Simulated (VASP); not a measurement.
# Te in VASP: notebook, part 2 of 2

VASP 6.6.1. The steps go on from the part before.

## 4. Single point, PBEsol

Contents of INCAR:

```
PREC     = Accurate       # precision mode
ENCUT    = 500            # plane-wave cutoff, eV
EDIFF    = 1E-6           # SCF threshold, eV
ISMEAR   = -1             # smearing method
SIGMA    = 0.05           # smearing width, eV
LREAL    = False          # projectors in reciprocal space
LASPH    = True           # aspherical terms in the spheres
NELM     = 120            # most SCF steps
ALGO     = Normal         # electronic algorithm
ISIF     = 2              # what is computed and relaxed
LWAVE    = False          # write WAVECAR
LCHARG   = False          # write CHGCAR
GGA      = PS             # functional
NBANDS   = 20             # bands
GGA_COMPAT= False
```

Contents of KPOINTS:

```
regular mesh
0
Gamma
  8 6 3
```

Contents of POSCAR:

```
Te
1.0
    3.1307690000      0.0000000000      0.0000000000
    0.0000000000      4.7429080000      0.0000000000
    0.0000000000      0.0000000000      8.9856130000
Te
4
Direct
    0.5000000000      0.0125320000      0.5080731099
    0.5000000000      0.9874680000      0.0091860000
    0.5000000000      0.4547290000      0.2608140000
    0.5000000000      0.5452710000      0.7608140000
```

Potentials or basis: VASP PAW PBE potentials, release 64 (Te).

Started as:

```bash
$ cat potpaw_PBE.64/Te/POTCAR > POTCAR
$ mpirun -np 1 vasp_std > vasp.out
```

OUTCAR:

```text
PREC = Accurate
   ENCUT = 500
   EDIFF = 1E-6
   ISMEAR = -1
   LREAL = False
   LASPH = True
   NELM = 120
   ISIF = 2
   GGA = PS

 ion  position               nearest neighbor table
   1  0.500  0.013  0.508-   3 3.06   4 3.17   4 3.40   3 3.45
   2  0.500  0.987  0.009-   4 3.06   3 3.17   3 3.39   4 3.46
   3  0.500  0.455  0.261-   1 3.06   2 3.17   2 3.39   1 3.45
   4  0.500  0.545  0.761-   2 3.06   1 3.17   1 3.40   2 3.46

  LATTYP: Found a simple orthorhombic cell.
[... 751 lines left out ...]
  Direction    XX          YY          ZZ          XY          YZ          ZX
  --------------------------------------------------------------------------------------
  -------------------------------------------------------------------------------------
  Total       -2.7750063     -1.4135779     -1.2508178      0.0000000     -0.0147922      0.0000000
  in kB      -33.3220041    -16.9741056    -15.0196976      0.0000000     -0.1776231      0.0000000
  external PRESSURE =     -21.7719358 kB  Pullay stress =       0.0000000 kB

 VOLUME and BASIS-vectors are now :
 -----------------------------------------------------------------------------
  energy-cutoff  :      500.00
  volume of cell :      133.43
      direct lattice vectors                 reciprocal lattice vectors
     3.130769000  0.000000000  0.000000000     0.319410343  0.000000000  0.000000000
     0.000000000  4.742908000  0.000000000     0.000000000  0.210841113  0.000000000
     0.000000000  0.000000000  8.985613000     0.000000000  0.000000000  0.111289013

 POSITION                                       TOTAL-FORCE (eV/Angst)
 -----------------------------------------------------------------------------------
      1.56538      0.05944      4.56535         0.000000     -0.019198      0.046632
      1.56538      4.68347      0.08254         0.000000      0.009233      0.015860
      1.56538      2.15674      2.34357         0.000000      0.040786     -0.033283
      1.56538      2.58617      6.83638         0.000000     -0.030821     -0.029210
 -----------------------------------------------------------------------------------
    total drift:                               -0.000000      0.000011     -0.000029

  FREE ENERGIE OF THE ION-ELECTRON SYSTEM (eV)
  ---------------------------------------------------
  free  energy   TOTEN  =       -13.9485075877 eV

  energy  without entropy=      -13.9310224951  energy(sigma->0) =      -13.93976504
```

OSZICAR:

```text
N       E                     dE             d eps       ncg     rms          rms(c)
DAV:   1     0.977163760685E+02    0.97716E+02   -0.85910E+03  2000   0.936E+02
DAV:   2    -0.646978856675E+01   -0.10419E+03   -0.10103E+03  2708   0.142E+02
DAV:   3    -0.138124711178E+02   -0.73427E+01   -0.72441E+01  2488   0.401E+01
DAV:   4    -0.139526048612E+02   -0.14013E+00   -0.14008E+00  2448   0.641E+00
DAV:   5    -0.139555726845E+02   -0.29678E-02   -0.29678E-02  2456   0.948E-01    0.148E+01
DAV:   6    -0.139494145993E+02    0.61581E-02   -0.11133E-02  2256   0.513E-01    0.915E+00
DAV:   7    -0.139487444668E+02    0.67013E-03   -0.19036E-02  2224   0.668E-01    0.257E-01
DAV:   8    -0.139484950983E+02    0.24937E-03   -0.21984E-03  2172   0.229E-01    0.155E-01
DAV:   9    -0.139485097018E+02   -0.14603E-04   -0.14155E-04  2364   0.593E-02    0.428E-02
DAV:  10    -0.139485076144E+02    0.20874E-05   -0.14244E-05  2196   0.197E-02    0.178E-02
DAV:  11    -0.139485075877E+02    0.26635E-07   -0.18082E-06  1744   0.725E-03
   1 F= -.13948508E+02 E0= -.13939765E+02  d E =-.174851E-01
```

Wall time 1.8 min (1 thread of Intel Xeon (Emerald Rapids), shared host); peak memory 0.28 GiB.

Results:

- Free energy: -13.9485 eV
- Pressure: -2.2 GPa
- Largest force: 0.053 eV/Å
- Band gap on the k mesh: zero (bands 12 and 13 overlap by 3.68 eV)

Forces on the atoms (eV/Å):
```
Te   0.000 -0.019  0.047
Te   0.000  0.009  0.016
Te   0.000  0.041 -0.033
Te   0.000 -0.031 -0.029
```

Levels at points of the mesh, in eV from the Fermi level:
| k point | band 9 | band 10 | band 11 | band 12 | band 13 | band 14 | band 15 | band 16 |
| --- | --- | --- | --- | --- | --- | --- | --- | --- |
| (0.00, 0.00, 0.00) | -2.62 | -2.47 | 0.91 | 1.05 | 1.77 | 2.26 | 2.83 | 2.95 |
| (0.50, 0.00, 0.00) | -2.83 | -2.74 | -0.98 | -0.81 | -0.78 | -0.73 | 2.47 | 2.63 |
| (0.00, 0.50, 0.00) | -2.32 | -2.31 | 2.10 | 2.15 | 2.57 | 2.78 | 3.07 | 3.31 |
| (0.50, 0.50, 0.00) | -4.04 | -3.96 | -0.76 | -0.74 | -0.48 | -0.48 | 2.22 | 2.22 |

Caveat: the PAW data sets were made with another functional, which shifts forces and pressure a little; spin-orbit coupling is left out, which moves the levels of the heavy elements.

## 5. Summary

```tsv
cell	gap on the mesh (eV)	pressure (GPa)	largest force (eV/Å)
as given, atomic positions A	none	-2.2	0.04
as given, atomic positions B	none	-2.2	0.04
as given, atomic positions C	none	-2.2	0.05
```

Alike in all rows: task single point; level PBEsol; potentials or basis VASP PAW PBE potentials, release 64 (Te); no spin polarisation; k mesh 8 × 6 × 3; cutoff (eV) 500; smearing fermi-dirac 0.05 eV.

Caveats: the PAW data sets were made with another functional, which shifts forces and pressure a little; spin-orbit coupling is left out, which moves the levels of the heavy elements.

Absolute energies hang on the potentials; compare differences alone.
